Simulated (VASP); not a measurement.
Wanted: the native input for a VASP 6.6.1 run.

| Item | Value |
| --- | --- |
| Task | single point |
| Functional | r2SCAN |
| Potentials or basis | VASP PAW PBE potentials, release 64 (Ga_d, P) |
| Cutoff | 520 eV |
| k mesh | 6 × 6 × 8 |
| Occupations | gaussian, width 0.1 eV |
| Spin | no spin polarisation |
| Dipole correction | no |
| Further INCAR settings | ALGO = Normal; EDIFF = 1e-06; NBANDS = 32 |

The system is GaP2.

```xyz
6
Lattice="4.9602 0.0000 0.0000 0.0000 6.1256 0.0000 0.0000 0.0000 3.6409" Properties=species:S:1:pos:R:3 pbc="T T T"
Ga    2.4801    0.0000    1.8205
Ga    0.0000    3.0628    0.0000
P     0.8223    0.6549    0.0000
P     4.1379    5.4707    0.0000
P     3.3024    2.4079    1.8205
P     1.6578    3.7177    1.8205
```

The input as run:

POSCAR

```
GaP2
1.0
    4.9601514686      0.0000000000      0.0000000000
    0.0000000000      6.1256280153      0.0000000000
    0.0000000000      0.0000000000      3.6409147096
Ga P
2 4
Direct
    0.5000000000      0.0000000000      0.5000000000
    0.0000000000      0.5000000000      0.0000000000
    0.1657770388      0.1069170420      0.0000000000
    0.8342229612      0.8930829580      0.0000000000
    0.6657770388      0.3930829580      0.5000000000
    0.3342229612      0.6069170420      0.5000000000
```

INCAR.step1

```
SYSTEM = GaP2
  PREC = Accurate
  ENCUT = 520
  ISMEAR = 0
  SIGMA = 0.1
  LREAL = .False.
  LASPH = .True.
  NELM = 80
  NBANDS = 32
  GGA = PE
  ALGO = Normal
  EDIFF = 1E-4
  LWAVE = .True.
  LCHARG = .False.
```

INCAR.step2

```
SYSTEM = GaP2
  PREC = Accurate
  ENCUT = 520
  EDIFF = 1E-6
  ISMEAR = 0
  SIGMA = 0.1
  LREAL = .False.
  LASPH = .True.
  NELM = 80
  ALGO = Normal
  ISIF = 2
  LWAVE = .False.
  LCHARG = .False.
  METAGGA = R2SCAN
  LMIXTAU = .True.
  NBANDS = 32
  ISTART = 1
```

KPOINTS

```
Automatic mesh
0
Gamma
  6 6 8
  0 0 0
```

Potentials or basis: VASP PAW PBE potentials, release 64 (Ga_d, P).

Launch:

```sh
$ cat potpaw_PBE.64/Ga_d/POTCAR potpaw_PBE.64/P/POTCAR > POTCAR
$ cp INCAR.step1 INCAR
$ mpirun -np 1 vasp_std > vasp.out
$ cp INCAR.step2 INCAR
$ mpirun -np 1 vasp_std > vasp.out
```

It gave:

```yaml
Pressure: -2.3 GPa
Largest_force: 0.260 eV/Å
Band_gap_on_the_k_mesh: zero (bands 23 and 24 overlap by 3.74 eV)
```

Caveat: the PAW data sets were made with another functional, which shifts forces and pressure a little.

It took 12 min on 1 thread of Intel Xeon 8259CL, with other jobs on the host, peak memory 0.38 GiB.
